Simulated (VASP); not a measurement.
# HfO2 (Fm-3m) in VASP: notebook

The runs below take HfO2 through single point, with PBE+D3(BJ).

All numbers are computed with VASP 6.6.1; they aren't measurements. Logs are shortened: lines on timing, memory, paths and dates and some standing lists are left out, and cuts for length are marked.

## (1) The cell of the first run

It takes space group Fm-3m (No. 225, cubic). The conventional cell has a = 5.073 Å, b = 5.073 Å, c = 5.073 Å, α = 90.00°, β = 90.00°, γ = 90.00°. Within 2.9 Å of Hf (site symmetry m-3m) lie 8 O at 2.20 Å. O (site symmetry -43m) has 4 Hf at 2.20 Å and 6 O at 2.54 Å within 2.9 Å.

## (2) Single point, PBE+D3(BJ)

INCAR reads:

```
ALGO = Normal
EDIFF = 1E-6
ENCUT = 600
GGA = PE
GGA_COMPAT = False
ISIF = 2
ISMEAR = 0
IVDW = 12
LASPH = True
LCHARG = False
LREAL = False
LWAVE = False
NBANDS = 18
NELM = 120
PREC = Accurate
SIGMA = 0.02
```

KPOINTS reads:

```
k-points
0
Gamma
  8 8 8
```

POSCAR reads:

```
HfO2
1.0
    0.0000000000      2.5366838507      2.5366838507
    2.5366838507      0.0000000000      2.5366838507
    2.5366838507      2.5366838507      0.0000000000
Hf O
1 2
Direct
    0.0000000000      0.0000000000      0.0000000000
    0.2500000000      0.2500000000      0.2500000000
    0.7500000000      0.7500000000      0.7500000000
```

Potentials or basis: VASP PAW PBE potentials, release 64 (Hf_pv, O).

Command:

```console
$ cat potpaw_PBE.64/Hf_pv/POTCAR potpaw_PBE.64/O/POTCAR > POTCAR
$ mpirun -np 1 vasp_std > vasp.out
```

OUTCAR:

```text
EDIFF = 1E-6
   ENCUT = 600
   GGA = PE
   ISIF = 2
   ISMEAR = 0
   IVDW = 12
   LASPH = True
   LREAL = False
   NELM = 120
   PREC = Accurate
 IVDW          = 12

 ion  position               nearest neighbor table
   1  0.000  0.000  0.000-   2 2.20   3 2.20   3 2.20   3 2.20   3 2.20   2 2.20   2 2.20   2 2.20

   2  0.250  0.250  0.250-   1 2.20   1 2.20   1 2.20   1 2.20
   3  0.750  0.750  0.750-   1 2.20   1 2.20   1 2.20   1 2.20

  LATTYP: Found a face centered cubic cell.
 ALAT       =     5.0733677014

  Lattice vectors:

 A1 = (   0.0000000000,   2.5366838507,   2.5366838507)
 A2 = (   2.5366838507,   0.0000000000,   2.5366838507)
 A3 = (   2.5366838507,   2.5366838507,   0.0000000000)

Analysis of symmetry for initial positions (statically):
=====================================================================
 Subroutine PRICEL returns:
 Original cell was already a primitive cell.

 Routine SETGRP: Setting up the symmetry group for a
 face centered cubic supercell.

 Subroutine GETGRP returns: Found 48 space group operations
 (whereof 48 operations were pure point group operations)
 out of a pool of 48 trial point group operations.

The static configuration has the point symmetry O_h .

Analysis of symmetry for dynamics (positions and initial velocities):
=====================================================================
 Subroutine PRICEL returns:
 Original cell was already a primitive cell.

 Routine SETGRP: Setting up the symmetry group for a
 face centered cubic supercell.

 Subroutine GETGRP returns: Found 48 space group operations
 (whereof 48 operations were pure point group operations)
 out of a pool of 48 trial point group operations.

The dynamic configuration has the point symmetry O_h .

 Subroutine INISYM returns: Found 48 space group operations
 (whereof 48 operations are pure point group operations),
 and found     1 'primitive' translations

----------------------------------------------------------------------------------------

                                     Primitive cell

  volume of cell :      32.6459

  direct lattice vectors                    reciprocal lattice vectors
     0.000000000  2.536683851  2.536683851    -0.197107732  0.197107732  0.197107732
     2.536683851  0.000000000  2.536683851     0.197107732 -0.197107732  0.197107732
     2.536683851  2.536683851  0.000000000     0.197107732  0.197107732 -0.197107732

  length of vectors
     3.587412705  3.587412705  3.587412705     0.341400606  0.341400606  0.341400606

  position of ions in fractional coordinates (direct lattice)
     0.000000000  0.000000000  0.000000000
     0.250000000  0.250000000  0.250000000
     0.750000000  0.750000000  0.750000000

  ion indices of the primitive-cell ions
   primitive index   ion index
                 1           1
                 2           2
                 3           3

----------------------------------------------------------------------------------------

 KPOINTS: k-points

Automatic generation of k-mesh.
 Grid dimensions read from file:
 generate k-points for:    8    8    8

 Generating k-lattice:

  Cartesian coordinates                     Fractional coordinates (reciprocal lattice)
    -0.024638466  0.024638466  0.024638466     0.125000000  0.000000000  0.000000000
     0.024638466 -0.024638466  0.024638466     0.000000000  0.125000000  0.000000000
     0.024638466  0.024638466 -0.024638466     0.000000000  0.000000000  0.125000000

  Length of vectors
     0.042675076  0.042675076  0.042675076

  Shift w.r.t. Gamma in fractional coordinates (k-lattice)
     0.000000000  0.000000000  0.000000000

 Subroutine IBZKPT returns following result:
 ===========================================

 Found     29 irreducible k-points:

 Following reciprocal coordinates:
            Coordinates               Weight
  0.000000  0.000000  0.000000      1.000000
  0.125000  0.000000  0.000000      8.000000
  0.250000  0.000000  0.000000      8.000000
  0.375000  0.000000  0.000000      8.000000
  0.500000  0.000000  0.000000      4.000000
  0.125000  0.125000  0.000000      6.000000
[... 16 lines left out ...]
  0.500000  0.250000  0.125000     48.000000
 -0.375000  0.250000  0.125000     24.000000
 [... further k-points ...]
   k-points           NKPTS =     29   k-points in BZ     NKDIM =     29   number of bands    NBANDS=     18
   number of dos      NEDOS =    301   number of ions     NIONS =      3
   total plane-waves  NPLWV =  27000
   dimension x,y,z NGX =    30 NGY =   30 NGZ =   30
   dimension x,y,z NGXF=    60 NGYF=   60 NGZF=   60
   ions per type =               1   2
   NGX,Y,Z   is equivalent  to a cutoff of  13.90, 13.90, 13.90 a.u.
   NGXF,Y,Z  is equivalent  to a cutoff of  27.80, 27.80, 27.80 a.u.
 SYSTEM =  unknown system
   PREC   = accura    normal or accurate (medium, high low for compatibility)
   ISTART =      0    job   : 0-new  1-cont  2-samecut
   ICHARG =      2    charge: 1-file 2-atom 10-const
   ISPIN  =      1    spin polarized calculation?
   LNONCOLLINEAR =      F non collinear calculations
   LSORBIT =      F    spin-orbit coupling
   LASPH  =      T    aspherical Exc in radial PAW
   ENCUT  =  600.0 eV  44.10 Ry    6.64 a.u.   7.16  7.16  7.16*2*pi/ulx,y,z
   NELM   =    120;   NELMIN=  2; NELMDL= -5     # of ELM steps
   EDIFF  = 0.1E-05   stopping-criterion for ELM
   LREAL  =      F    real-space projection
   EDIFFG = 0.1E-04   stopping-criterion for IOM
   NSW    =      0    number of steps for IOM
   IBRION =     -1    ionic relax: 0-MD 1-quasi-New 2-CG
   NFREE  =      0    steps in history (QN), initial steepest desc. (CG)
   ISIF   =      2    stress and relaxation
   ISYM   =      2    0-nonsym 1-usesym 2-fastsym
   POTIM  = 0.5000    time-step for ionic-motion
   TEBEG  =    0.0;   TEEND  =   0.0 temperature during run
   PSTRESS=    0.0 pullay stress
   NELECT =      22.0000    total number of electrons
   NUPDOWN=      -1.0000    fix difference up-down
   EMIN   =  10.00;   EMAX   =-10.00  energy-range for DOS
   EFERMI =   0.00;   METHOD = LEGACY
   ISMEAR =     0;   SIGMA  =   0.02  broadening in eV -4-tet -1-fermi 0-gaus
   EFERMI_NEDOS =   21; number of points for ismear=-14 and -15
   IALGO  =     38    algorithm
   IMIX   =      4    mixing-type and parameters
     AMIX     =   0.40;   BMIX     =  1.00
     AMIX_MAG =   1.60;   BMIX_MAG =  1.00
  volume/ion in A,a.u.               =      10.88        73.44
  Fermi-wavevector in a.u.,A,eV,Ry     =   1.435289  2.712303 28.028747  2.060055
  Thomas-Fermi vector in A             =   2.554604
   LORBIT       =      0    0 simple, 1 ext, 2 COOP (PROOUT), +10 PAW based schemes
   GGA     = PE    functional components
   LHFCALC =     F    Hartree Fock is set to
   AEXX    =    0.0000 exact exchange contribution
   IVDW    =    12    specifies the selected vdW correction
   LEPSILON=     F    determine dielectric tensor
   LRPA    =     F    only Hartree local field effects (RPA)
 non-spin polarized calculation
 Gauss-broadening in eV      SIGMA  =   0.02
  energy-cutoff  :      600.00
  volume of cell :       32.65
 maximum number of plane-waves:      1106
 NGX is ok and might be reduce to    30
   NGX = 15   NGY = 15   NGZ = 15

 number of electron      21.9999996 magnetization

 Free energy of the ion-electron system (eV)
  ---------------------------------------------------
  ext. energy  EPLUGINS =         0.00000000
  ---------------------------------------------------
  free energy    TOTEN  =       -30.25371920 eV

  energy without entropy =      -30.25371920  energy(sigma->0) =      -30.25371920

 E-fermi :   4.4642     XC(G=0): -11.8277

 val. band max:        4.2598044056   @ k =   0.5000   0.5000   0.0000
 cond. band min:       8.0575532520   @ k =   0.5000   0.5000   0.0000
 fundamental gap:      3.7977488464
 Fermi energy:         4.4642167648

 k-point     1 :       0.0000    0.0000    0.0000
  band No.  band energies     occupation
      1     -25.4353      2.00000
      2     -25.4353      2.00000
      3     -25.4353      2.00000
      4     -14.4588      2.00000
      5     -11.4369      2.00000
      6      -1.0699      2.00000
[... 10 lines left out ...]
     17      14.6570      0.00000
     18      17.7973      0.00000

 k-point     2 :       0.1250    0.0000    0.0000
  band No.  band energies     occupation
      1     -25.5020      2.00000
      2     -25.4425      2.00000
      3     -25.4425      2.00000
      4     -14.2519      2.00000
      5     -11.6054      2.00000
      6      -0.9198      2.00000
[... 10 lines left out ...]
     17      14.3935      0.00000
     18      17.7097      0.00000

 k-point     3 :       0.2500    0.0000    0.0000
  band No.  band energies     occupation
      1     -25.6571      2.00000
      2     -25.4600      2.00000
      3     -25.4600      2.00000
      4     -13.7615      2.00000
      5     -11.9462      2.00000
      6      -0.5484      2.00000
[... 10 lines left out ...]
     17      13.9194      0.00000
     18      16.9077      0.00000

 k-point     4 :       0.3750    0.0000    0.0000
  band No.  band energies     occupation
      1     -25.8042      2.00000
      2     -25.4774      2.00000
      3     -25.4774      2.00000
      4     -13.3405      2.00000
      5     -12.1425      2.00000
      6      -0.1787      2.00000
[... 10 lines left out ...]
     17      13.7981      0.00000
     18      16.4325      0.00000

 k-point     5 :       0.5000    0.0000    0.0000
  band No.  band energies     occupation
      1     -25.8631      2.00000
      2     -25.4845      2.00000
      3     -25.4845      2.00000
      4     -13.2286      2.00000
      5     -12.1393      2.00000
      6      -0.0348      2.00000
[... 10 lines left out ...]
     17      13.6199      0.00000
     18      16.7818      0.00000

 k-point     6 :       0.1250    0.1250    0.0000
  band No.  band energies     occupation
      1     -25.5076      2.00000
      2     -25.4532      2.00000
      3     -25.4532      2.00000
      4     -14.1790      2.00000
      5     -11.6624      2.00000
      6      -0.9003      2.00000
[... 10 lines left out ...]
     17      14.3226      0.00000
     18      17.6718      0.00000

 k-point     7 :       0.2500    0.1250    0.0000
  band No.  band energies     occupation
      1     -25.6221      2.00000
      2     -25.4731      2.00000
      3     -25.4721      2.00000
      4     -13.7682      2.00000
      5     -11.9494      2.00000
      6      -0.6212      2.00000
[... 10 lines left out ...]
     17      13.9944      0.00000
     18      17.3951      0.00000

 k-point     8 :       0.3750    0.1250    0.0000
  band No.  band energies     occupation
      1     -25.7592      2.00000
      2     -25.5015      2.00000
      3     -25.4905      2.00000
      4     -13.2949      2.00000
      5     -12.1989      2.00000
      6      -0.3006      2.00000
[... 10 lines left out ...]
     17      14.3087      0.00000
     18      16.8326      0.00000
[... 229 lines left out ...]
     17      16.3538      0.00000
     18      17.7147      0.00000

 k-point    20 :      -0.3750    0.3750    0.0000
  band No.  band energies     occupation
      1     -25.7982      2.00000
      2     -25.6623      2.00000
      3     -25.5336      2.00000
      4     -12.6585      2.00000
      5     -12.3919      2.00000
      6      -1.5385      2.00000
[... 10 lines left out ...]
     17      16.8937      0.00000
     18      17.6739      0.00000

 k-point    21 :       0.5000    0.5000    0.0000
  band No.  band energies     occupation
      1     -25.8879      2.00000
      2     -25.5571      2.00000
      3     -25.5571      2.00000
      4     -12.7165      2.00000
      5     -12.3089      2.00000
      6      -2.1945      2.00000
[... 10 lines left out ...]
     17      17.4706      0.00000
     18      17.6854      0.00000

 k-point    22 :       0.3750    0.2500    0.1250
  band No.  band energies     occupation
      1     -25.7041      2.00000
      2     -25.5307      2.00000
      3     -25.4824      2.00000
      4     -13.3407      2.00000
      5     -12.2010      2.00000
      6      -0.5498      2.00000
[... 10 lines left out ...]
     17      14.1042      0.00000
     18      17.4490      0.00000

 k-point    23 :       0.5000    0.2500    0.1250
  band No.  band energies     occupation
      1     -25.7763      2.00000
      2     -25.5855      2.00000
      3     -25.5021      2.00000
      4     -12.9580      2.00000
      5     -12.3538      2.00000
      6      -0.5528      2.00000
[... 10 lines left out ...]
     17      15.0228      0.00000
     18      17.3017      0.00000

 k-point    24 :      -0.3750    0.2500    0.1250
  band No.  band energies     occupation
      1     -25.8045      2.00000
      2     -25.6073      2.00000
      3     -25.5119      2.00000
      4     -12.8736      2.00000
      5     -12.3262      2.00000
      6      -0.5562      2.00000
[... 10 lines left out ...]
     17      15.2381      0.00000
     18      17.2954      0.00000

 [... further k-points ...]

------------------------ aborting loop because EDIFF is reached ----------------------------------------

 Edisp (eV)   -0.71712

 E8    (eV) :    -0.3132

  FORCE on cell =-STRESS in cart. coord.  units (eV):
  Direction    XX          YY          ZZ          XY          YZ          ZX
  --------------------------------------------------------------------------------------
  -------------------------------------------------------------------------------------
  Total      -0.83297    -0.83297    -0.83297     0.00000     0.00000    -0.00000
  in kB     -40.88021   -40.88021   -40.88021     0.00000     0.00000    -0.00000
  external pressure =      -40.88 kB  Pullay stress =        0.00 kB

 VOLUME and BASIS-vectors are now :
 -----------------------------------------------------------------------------
  energy-cutoff  :      600.00
  volume of cell :       32.65
      direct lattice vectors                 reciprocal lattice vectors
     0.000000000  2.536683851  2.536683851    -0.197107732  0.197107732  0.197107732
     2.536683851  0.000000000  2.536683851     0.197107732 -0.197107732  0.197107732
     2.536683851  2.536683851  0.000000000     0.197107732  0.197107732 -0.197107732

 POSITION                                       TOTAL-FORCE (eV/Angst)
 -----------------------------------------------------------------------------------
      0.00000      0.00000      0.00000         0.000000      0.000000      0.000000
      1.26834      1.26834      1.26834         0.000000      0.000000      0.000000
      3.80503      3.80503      3.80503        -0.000000     -0.000000     -0.000000
 -----------------------------------------------------------------------------------
    total drift:                                0.000000     -0.000000      0.000000

  FREE ENERGIE OF THE ION-ELECTRON SYSTEM (eV)
  ---------------------------------------------------
  free  energy   TOTEN  =       -30.9708440456 eV

  energy  without entropy=      -30.9708440456  energy(sigma->0) =      -30.97084405
```

Run time: 26 s. Hardware: 1 thread of Intel Xeon 8259CL, shared host; peak memory 0.16 GiB.

Results:

| Item | Value |
| --- | --- |
| Free energy | -30.9708 eV |
| Pressure | -4.1 GPa |
| Band gap on the k mesh | 3.80 eV |
| Dispersion energy per atom | -0.239 eV |

Caveat: the cell stands under tension; spin-orbit coupling is left out, which moves the levels of the heavy elements. A k mesh can miss the band edges.

## (3) Single point, PBE+D3(BJ)

INCAR reads:

```
SYSTEM = HfO2
PREC = Accurate
ENCUT = 600
EDIFF = 1E-6
ISMEAR = 0
SIGMA = 0.02
LREAL = .FALSE.
LASPH = .TRUE.
NELM = 120
ALGO = Normal
ISIF = 2
LWAVE = .FALSE.
LCHARG = .FALSE.
GGA = PE
IVDW = 12
NBANDS = 18
GGA_COMPAT = .FALSE.
```

KPOINTS reads:

```
Automatic mesh
0
G
  8 8 8
  0 0 0
```

POSCAR is that of step 2.

Potentials or basis: VASP PAW PBE potentials, release 64 (Hf_pv, O).

Command:

```console
$ cat potpaw_PBE.64/Hf_pv/POTCAR potpaw_PBE.64/O/POTCAR > POTCAR
$ mpirun -np 1 vasp_std > vasp.out
```

Wall time 29 s (1 thread of Intel Xeon 8259CL, shared host); peak memory 0.16 GiB.

The run converged. Its results:

```
Free energy                : -30.9708 eV
Pressure                   : -4.1 GPa
Band gap on the k mesh     : 3.80 eV
Dispersion energy per atom : -0.239 eV
```

Levels at points of the mesh, in eV from the valence-band top:
```tsv
k point	band 7	band 8	band 9	band 10	band 11	band 12	band 13	band 14	band 15	band 16
(0.00, 0.00, 0.00)	-5.33	-5.33	-0.61	-0.61	-0.61	3.88	3.88	5.82	10.40	10.40
(0.50, 0.00, 0.00)	-4.29	-3.04	-2.72	-1.83	-1.83	4.60	4.60	6.97	9.06	9.36
(0.50, 0.50, 0.00)	-3.46	-3.46	-1.52	-1.52	0.00	3.80	5.49	6.62	8.14	8.14
```

Caveat: the cell stands under tension; spin-orbit coupling is left out, which moves the levels of the heavy elements.
